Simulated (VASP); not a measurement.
# TiO (F-43m) in VASP: further runs

The runs below take TiO through single point, with PBEsol.

Program: VASP 6.6.1. These are calculated values, not measurements. Logs are shortened: lines on timing, memory, paths and dates and some standing lists are left out, and cuts for length are marked.

### Step 1. The cell of the first run

The structure is cubic, space group F-43m (No. 216). Conventional cell: a = 4.580 Å, b = 4.580 Å, c = 4.580 Å, α = 90.00°, β = 90.00°, γ = 90.00°. Ti (site symmetry -43m) has 4 O at 1.98 Å within 2.6 Å. O (site symmetry -43m) has 4 Ti at 1.98 Å within 2.6 Å.

### Step 2. Single point, PBEsol

Input file INCAR:

```
PREC = Accurate ; ENCUT = 600
EDIFF = 1E-6 ; ISMEAR = 0
SIGMA = 0.1 ; LREAL = F
LASPH = T ; NELM = 120
ALGO = Normal ; ISIF = 2
LWAVE = F ; LCHARG = F
GGA = PS ; NBANDS = 16
GGA_COMPAT = F
```

Input file KPOINTS:

```
regular mesh
0
Gamma
  16 16 16
```

Input file POSCAR:

```
TiO
1.0
    0.0000000000      2.2897694899      2.2897694899
    2.2897694899      0.0000000000      2.2897694899
    2.2897694899      2.2897694899      0.0000000000
Ti O
1 1
Direct
    0.0000000000      0.0000000000      0.0000000000
    0.2500000000      0.2500000000      0.2500000000
```

Potentials or basis: VASP PAW PBE potentials, release 64 (Ti_sv, O).

Started as:

```bash
$ cat potpaw_PBE.64/Ti_sv/POTCAR potpaw_PBE.64/O/POTCAR > POTCAR
$ mpirun -np 1 vasp_std > vasp.out
```

OUTCAR:

```text
PREC = Accurate
   ENCUT = 600
   EDIFF = 1E-6
   ISMEAR = 0
   LREAL = F
   LASPH = T
   NELM = 120
   ISIF = 2
   GGA = PS

 ion  position               nearest neighbor table
   1  0.000  0.000  0.000-   2 1.98   2 1.98   2 1.98   2 1.98
   2  0.250  0.250  0.250-   1 1.98   1 1.98   1 1.98   1 1.98

  LATTYP: Found a face centered cubic cell.
 ALAT       =     4.5795389798

  Lattice vectors:

 A1 = (   0.0000000000,   2.2897694899,   2.2897694899)
 A2 = (   2.2897694899,   0.0000000000,   2.2897694899)
 A3 = (   2.2897694899,   2.2897694899,   0.0000000000)

Analysis of symmetry for initial positions (statically):
=====================================================================
 Subroutine PRICEL returns:
 Original cell was already a primitive cell.

 Routine SETGRP: Setting up the symmetry group for a
 face centered cubic supercell.

 Subroutine GETGRP returns: Found 24 space group operations
 (whereof 24 operations were pure point group operations)
 out of a pool of 48 trial point group operations.

The static configuration has the point symmetry T_d .

Analysis of symmetry for dynamics (positions and initial velocities):
=====================================================================
 Subroutine PRICEL returns:
 Original cell was already a primitive cell.

 Routine SETGRP: Setting up the symmetry group for a
 face centered cubic supercell.

 Subroutine GETGRP returns: Found 24 space group operations
 (whereof 24 operations were pure point group operations)
 out of a pool of 48 trial point group operations.

The dynamic configuration has the point symmetry T_d .

 Subroutine INISYM returns: Found 24 space group operations
 (whereof 24 operations are pure point group operations),
 and found     1 'primitive' translations

----------------------------------------------------------------------------------------

                                     Primitive cell

  volume of cell :      24.0107

  direct lattice vectors                    reciprocal lattice vectors
     0.000000000  2.289769490  2.289769490    -0.218362592  0.218362592  0.218362592
     2.289769490  0.000000000  2.289769490     0.218362592 -0.218362592  0.218362592
     2.289769490  2.289769490  0.000000000     0.218362592  0.218362592 -0.218362592

  length of vectors
     3.238223067  3.238223067  3.238223067     0.378215103  0.378215103  0.378215103

  position of ions in fractional coordinates (direct lattice)
     0.000000000  0.000000000  0.000000000
     0.250000000  0.250000000  0.250000000

  ion indices of the primitive-cell ions
   primitive index   ion index
                 1           1
                 2           2

----------------------------------------------------------------------------------------

 KPOINTS: regular mesh

Automatic generation of k-mesh.
 Grid dimensions read from file:
 generate k-points for:   16   16   16

 Generating k-lattice:

  Cartesian coordinates                     Fractional coordinates (reciprocal lattice)
    -0.013647662  0.013647662  0.013647662     0.062500000  0.000000000  0.000000000
     0.013647662 -0.013647662  0.013647662     0.000000000  0.062500000  0.000000000
     0.013647662  0.013647662 -0.013647662     0.000000000  0.000000000  0.062500000

  Length of vectors
     0.023638444  0.023638444  0.023638444

  Shift w.r.t. Gamma in fractional coordinates (k-lattice)
     0.000000000  0.000000000  0.000000000

 Subroutine IBZKPT returns following result:
 ===========================================

 Found    145 irreducible k-points:

 Following reciprocal coordinates:
            Coordinates               Weight
  0.000000  0.000000  0.000000      1.000000
  0.062500  0.000000  0.000000      8.000000
  0.125000  0.000000  0.000000      8.000000
  0.187500  0.000000  0.000000      8.000000
  0.250000  0.000000  0.000000      8.000000
  0.312500  0.000000  0.000000      8.000000
[... 16 lines left out ...]
 -0.125000  0.062500  0.000000     24.000000
 -0.062500  0.062500  0.000000     12.000000
 [... further k-points ...]
   k-points           NKPTS =    145   k-points in BZ     NKDIM =    145   number of bands    NBANDS=     16
   number of dos      NEDOS =    301   number of ions     NIONS =      2
   total plane-waves  NPLWV =  21952
   dimension x,y,z NGX =    28 NGY =   28 NGZ =   28
   dimension x,y,z NGXF=    56 NGYF=   56 NGZF=   56
   ions per type =               1   1
   NGX,Y,Z   is equivalent  to a cutoff of  14.37, 14.37, 14.37 a.u.
   NGXF,Y,Z  is equivalent  to a cutoff of  28.75, 28.75, 28.75 a.u.
 SYSTEM =  unknown system
   PREC   = accura    normal or accurate (medium, high low for compatibility)
   ISTART =      0    job   : 0-new  1-cont  2-samecut
   ICHARG =      2    charge: 1-file 2-atom 10-const
   ISPIN  =      1    spin polarized calculation?
   LNONCOLLINEAR =      F non collinear calculations
   LSORBIT =      F    spin-orbit coupling
   LASPH  =      T    aspherical Exc in radial PAW
   ENCUT  =  600.0 eV  44.10 Ry    6.64 a.u.   6.47  6.47  6.47*2*pi/ulx,y,z
   NELM   =    120;   NELMIN=  2; NELMDL= -5     # of ELM steps
   EDIFF  = 0.1E-05   stopping-criterion for ELM
   LREAL  =      F    real-space projection
   EDIFFG = 0.1E-04   stopping-criterion for IOM
   NSW    =      0    number of steps for IOM
   IBRION =     -1    ionic relax: 0-MD 1-quasi-New 2-CG
   NFREE  =      0    steps in history (QN), initial steepest desc. (CG)
   ISIF   =      2    stress and relaxation
   ISYM   =      2    0-nonsym 1-usesym 2-fastsym
   POTIM  = 0.5000    time-step for ionic-motion
   TEBEG  =    0.0;   TEEND  =   0.0 temperature during run
   PSTRESS=    0.0 pullay stress
   NELECT =      18.0000    total number of electrons
   NUPDOWN=      -1.0000    fix difference up-down
   EMIN   =  10.00;   EMAX   =-10.00  energy-range for DOS
   EFERMI =   0.00;   METHOD = LEGACY
   ISMEAR =     0;   SIGMA  =   0.10  broadening in eV -4-tet -1-fermi 0-gaus
   EFERMI_NEDOS =   21; number of points for ismear=-14 and -15
   IALGO  =     38    algorithm
   IMIX   =      4    mixing-type and parameters
     AMIX     =   0.40;   BMIX     =  1.00
     AMIX_MAG =   1.60;   BMIX_MAG =  1.00
  volume/ion in A,a.u.               =      12.01        81.02
  Fermi-wavevector in a.u.,A,eV,Ry     =   1.487181  2.810365 30.092115  2.211708
  Thomas-Fermi vector in A             =   2.600374
   LORBIT       =      0    0 simple, 1 ext, 2 COOP (PROOUT), +10 PAW based schemes
   GGA     = PS    functional components
   LHFCALC =     F    Hartree Fock is set to
   AEXX    =    0.0000 exact exchange contribution
   IVDW    =     0    specifies the selected vdW correction
   LEPSILON=     F    determine dielectric tensor
   LRPA    =     F    only Hartree local field effects (RPA)
 non-spin polarized calculation
 Gauss-broadening in eV      SIGMA  =   0.10
  energy-cutoff  :      600.00
  volume of cell :       24.01
 maximum number of plane-waves:       821
 NGX is ok and might be reduce to    28

 number of electron      18.0000003 magnetization

 Free energy of the ion-electron system (eV)
  ---------------------------------------------------
  ext. energy  EPLUGINS =         0.00000000
  ---------------------------------------------------
  free energy    TOTEN  =       -18.07300864 eV

  energy without entropy =      -18.06033033  energy(sigma->0) =      -18.06666949

 E-fermi :   8.8868     XC(G=0): -11.7147

 val. band max:        8.8850244067   @ k =   0.4375   0.1250   0.0625
 cond. band min:       8.8916600748   @ k =  -0.2500   0.1250   0.0000
 fundamental gap:      0.0066356680
 Fermi energy:         8.8868120118

 k-point     1 :       0.0000    0.0000    0.0000
  band No.  band energies     occupation
      1     -48.8481      2.00000
      2     -25.1075      2.00000
      3     -25.1075      2.00000
      4     -25.1075      2.00000
      5     -12.5694      2.00000
      6       1.4720      2.00000
[... 8 lines left out ...]
     15      22.9118      0.00000
     16      22.9118      0.00000

 k-point     2 :       0.0625    0.0000    0.0000
  band No.  band energies     occupation
      1     -48.8464      2.00000
      2     -25.1240      2.00000
      3     -25.1094      2.00000
      4     -25.1094      2.00000
      5     -12.5426      2.00000
      6       1.4134      2.00000
[... 8 lines left out ...]
     15      22.2302      0.00000
     16      22.9726      0.00000

 k-point     3 :       0.1250    0.0000    0.0000
  band No.  band energies     occupation
      1     -48.8415      2.00000
      2     -25.1709      2.00000
      3     -25.1147      2.00000
      4     -25.1147      2.00000
      5     -12.4672      2.00000
      6       1.2720      2.00000
[... 8 lines left out ...]
     15      20.8994      0.00000
     16      23.1297      0.00000

 k-point     4 :       0.1875    0.0000    0.0000
  band No.  band energies     occupation
      1     -48.8343      2.00000
      2     -25.2401      2.00000
      3     -25.1227      2.00000
      4     -25.1227      2.00000
      5     -12.3574      2.00000
      6       1.1190      2.00000
[... 8 lines left out ...]
     15      19.4983      0.00000
     16      23.3048      0.00000

 k-point     5 :       0.2500    0.0000    0.0000
  band No.  band energies     occupation
      1     -48.8258      2.00000
      2     -25.3203      2.00000
      3     -25.1320      2.00000
      4     -25.1320      2.00000
      5     -12.2324      2.00000
      6       1.0118      2.00000
[... 8 lines left out ...]
     15      18.2240      0.00000
     16      23.3926      0.00000

 k-point     6 :       0.3125    0.0000    0.0000
  band No.  band energies     occupation
      1     -48.8172      2.00000
      2     -25.3991      2.00000
      3     -25.1414      2.00000
      4     -25.1414      2.00000
      5     -12.1128      2.00000
      6       0.9738      2.00000
[... 8 lines left out ...]
     15      17.1748      0.00000
     16      23.3499      0.00000

 k-point     7 :       0.3750    0.0000    0.0000
  band No.  band energies     occupation
      1     -48.8099      2.00000
      2     -25.4648      2.00000
      3     -25.1493      2.00000
      4     -25.1493      2.00000
      5     -12.0156      2.00000
      6       0.9935      2.00000
[... 8 lines left out ...]
     15      16.4102      0.00000
     16      23.2367      0.00000

 k-point     8 :       0.4375    0.0000    0.0000
  band No.  band energies     occupation
      1     -48.8051      2.00000
      2     -25.5082      2.00000
      3     -25.1546      2.00000
      4     -25.1546      2.00000
      5     -11.9530      2.00000
      6       1.0336      2.00000
[... 8 lines left out ...]
     15      15.9592      0.00000
     16      23.1359      0.00000

 k-point     9 :       0.5000    0.0000    0.0000
  band No.  band energies     occupation
      1     -48.8034      2.00000
      2     -25.5234      2.00000
      3     -25.1564      2.00000
      4     -25.1564      2.00000
      5     -11.9314      2.00000
      6       1.0532      2.00000
[... 8 lines left out ...]
     15      15.8146      0.00000
     16      23.0973      0.00000
[... 172 lines left out ...]
 k-point    19 :      -0.3750    0.0625    0.0000
  band No.  band energies     occupation
      1     -48.8072      2.00000
      2     -25.4792      2.00000
      3     -25.1649      2.00000
      4     -25.1502      2.00000
      5     -11.9787      2.00000
      6       1.0284      2.00000
[... 8 lines left out ...]
     15      16.3122      0.00000
     16      22.5233      0.00000

 k-point    20 :      -0.3125    0.0625    0.0000
  band No.  band energies     occupation
      1     -48.8137      2.00000
      2     -25.4219      2.00000
      3     -25.1586      2.00000
      4     -25.1416      2.00000
      5     -12.0638      2.00000
      6       0.9864      2.00000
[... 8 lines left out ...]
     15      16.9899      0.00000
     16      22.4804      0.00000

 k-point    21 :      -0.2500    0.0625    0.0000
  band No.  band energies     occupation
      1     -48.8218      2.00000
      2     -25.3489      2.00000
      3     -25.1493      2.00000
      4     -25.1319      2.00000
      5     -12.1754      2.00000
      6       0.9881      2.00000
[... 8 lines left out ...]
     15      17.9447      0.00000
     16      22.4304      0.00000

 k-point    22 :      -0.1875    0.0625    0.0000
  band No.  band energies     occupation
      1     -48.8303      2.00000
      2     -25.2707      2.00000
      3     -25.1385      2.00000
      4     -25.1225      2.00000
      5     -12.2982      2.00000
      6       1.0568      2.00000
[... 8 lines left out ...]
     15      19.1258      0.00000
     16      22.3778      0.00000

 k-point    23 :      -0.1250    0.0625    0.0000
  band No.  band energies     occupation
      1     -48.8380      2.00000
      2     -25.1998      2.00000
      3     -25.1274      2.00000
      4     -25.1149      2.00000
      5     -12.4128      2.00000
      6       1.1829      2.00000
[... 8 lines left out ...]
     15      20.4319      0.00000
     16      22.3766      0.00000

 k-point    24 :      -0.0625    0.0625    0.0000
  band No.  band energies     occupation
      1     -48.8436      2.00000
      2     -25.1480      2.00000
      3     -25.1172      2.00000
      4     -25.1103      2.00000
      5     -12.4996      2.00000
      6       1.3235      2.00000
[... 8 lines left out ...]
     15      21.6143      0.00000
     16      22.5595      0.00000

 [... further k-points ...]

------------------------ aborting loop because EDIFF is reached ----------------------------------------

  FORCE on cell =-STRESS in cart. coord.  units (eV):
  Direction    XX          YY          ZZ          XY          YZ          ZX
  --------------------------------------------------------------------------------------
  -------------------------------------------------------------------------------------
  Total        0.0825422      0.0825422      0.0825422     -0.0000000      0.0000000     -0.0000000
  in kB        5.5078421      5.5078421      5.5078421     -0.0000000      0.0000000     -0.0000000
  external PRESSURE =       5.5078421 kB  Pullay stress =       0.0000000 kB

 VOLUME and BASIS-vectors are now :
 -----------------------------------------------------------------------------
  energy-cutoff  :      600.00
  volume of cell :       24.01
      direct lattice vectors                 reciprocal lattice vectors
     0.000000000  2.289769490  2.289769490    -0.218362592  0.218362592  0.218362592
     2.289769490  0.000000000  2.289769490     0.218362592 -0.218362592  0.218362592
     2.289769490  2.289769490  0.000000000     0.218362592  0.218362592 -0.218362592

 POSITION                                       TOTAL-FORCE (eV/Angst)
 -----------------------------------------------------------------------------------
      0.00000      0.00000      0.00000        -0.000000     -0.000000     -0.000000
      1.14488      1.14488      1.14488         0.000000      0.000000      0.000000
 -----------------------------------------------------------------------------------
    total drift:                               -0.000000     -0.000000     -0.000000

  FREE ENERGIE OF THE ION-ELECTRON SYSTEM (eV)
  ---------------------------------------------------
  free  energy   TOTEN  =       -18.0730086446 eV

  energy  without entropy=      -18.0603303256  energy(sigma->0) =      -18.06666949
```

Run time: 91 s. Hardware: 1 thread of Intel Xeon 8481C, shared host; peak memory 0.21 GiB.

Results:

```yaml
Free_energy: -18.0730 eV
Pressure: 0.6 GPa
Band_gap_on_the_k_mesh: zero (bands 9 and 10 overlap by 0.57 eV)
```

Caveat: the PAW data sets were made with another functional, which shifts forces and pressure a little; semilocal functionals often make such compounds metallic where correlation or magnetic order opens a gap, which also shifts bond lengths.

### Step 3. Single point, PBEsol, collinear spin

Input file INCAR:

```
PREC = Accurate ; ENCUT = 600
EDIFF = 1E-6 ; ISMEAR = 0
SIGMA = 0.1 ; LREAL = False
LASPH = True ; NELM = 200
ALGO = Normal ; ISIF = 2
LWAVE = False ; LCHARG = True
ISPIN = 2 ; MAGMOM = 2.5 0
LORBIT = 11 ; LMAXMIX = 4
GGA = PS ; LELF = True
LVHAR = True ; NBANDS = 20
GGA_COMPAT = False
```

Input file KPOINTS:

```
Automatic mesh
0
Gamma
  16 16 16
```

POSCAR is that of step 2.

Potentials or basis: VASP PAW PBE potentials, release 64 (Ti_sv, O).

Started as:

```bash
$ cat potpaw_PBE.64/Ti_sv/POTCAR potpaw_PBE.64/O/POTCAR > POTCAR
$ mpirun -np 1 vasp_std > vasp.out
```

OUTCAR:

```text
PREC = Accurate
   ENCUT = 600
   EDIFF = 1E-6
   ISMEAR = 0
   LREAL = False
   LASPH = True
   NELM = 200
   ISIF = 2
   ISPIN = 2
   LORBIT = 11
   GGA = PS

 ion  position               nearest neighbor table
   1  0.000  0.000  0.000-   2 1.98   2 1.98   2 1.98   2 1.98
   2  0.250  0.250  0.250-   1 1.98   1 1.98   1 1.98   1 1.98

  LATTYP: Found a face centered cubic cell.
 ALAT       =     4.5795389798

  Lattice vectors:

 A1 = (   0.0000000000,   2.2897694899,   2.2897694899)
 A2 = (   2.2897694899,   0.0000000000,   2.2897694899)
 A3 = (   2.2897694899,   2.2897694899,   0.0000000000)
[... 1318 lines left out ...]

 VOLUME and BASIS-vectors are now :
 -----------------------------------------------------------------------------
  energy-cutoff  :      600.00
  volume of cell :       24.01
      direct lattice vectors                 reciprocal lattice vectors
     0.000000000  2.289769490  2.289769490    -0.218362592  0.218362592  0.218362592
     2.289769490  0.000000000  2.289769490     0.218362592 -0.218362592  0.218362592
     2.289769490  2.289769490  0.000000000     0.218362592  0.218362592 -0.218362592

 POSITION                                       TOTAL-FORCE (eV/Angst)
 -----------------------------------------------------------------------------------
      0.00000      0.00000      0.00000        -0.000000     -0.000000     -0.000000
      1.14488      1.14488      1.14488         0.000000      0.000000      0.000000
 -----------------------------------------------------------------------------------
    total drift:                               -0.000000     -0.000000     -0.000000

  FREE ENERGIE OF THE ION-ELECTRON SYSTEM (eV)
  ---------------------------------------------------
  free  energy   TOTEN  =       -18.0730013593 eV

  energy  without entropy=      -18.0604853659  energy(sigma->0) =      -18.06674336

 total charge

# of ion       s       p       d       tot
------------------------------------------
    1        2.170   6.186   1.997  10.353
    2        1.560   3.490   0.000   5.051
--------------------------------------------------
tot          3.730   9.676   1.997  15.404

 magnetization (x)

# of ion       s       p       d       tot
------------------------------------------
    1        0.001   0.000   0.060   0.061
    2       -0.000   0.000   0.000   0.000
--------------------------------------------------
tot          0.000   0.000   0.060   0.061
```

Run time: 3.8 min. Hardware: 1 thread of Intel Xeon 8481C, shared host; peak memory 0.27 GiB.

Results:

```
Free energy                                           : -18.0730 eV
Pressure                                              : 0.5 GPa
Net moment                                            : 0.07 μB per cell
Site moments                                          : Ti +0.06; O +0.00 μB
Valence electrons inside the program's atomic spheres : Ti 10.35; O 5.05
```

Caveat: the PAW data sets were made with another functional, which shifts forces and pressure a little; semilocal functionals often make such compounds metallic where correlation or magnetic order opens a gap, which also shifts bond lengths.
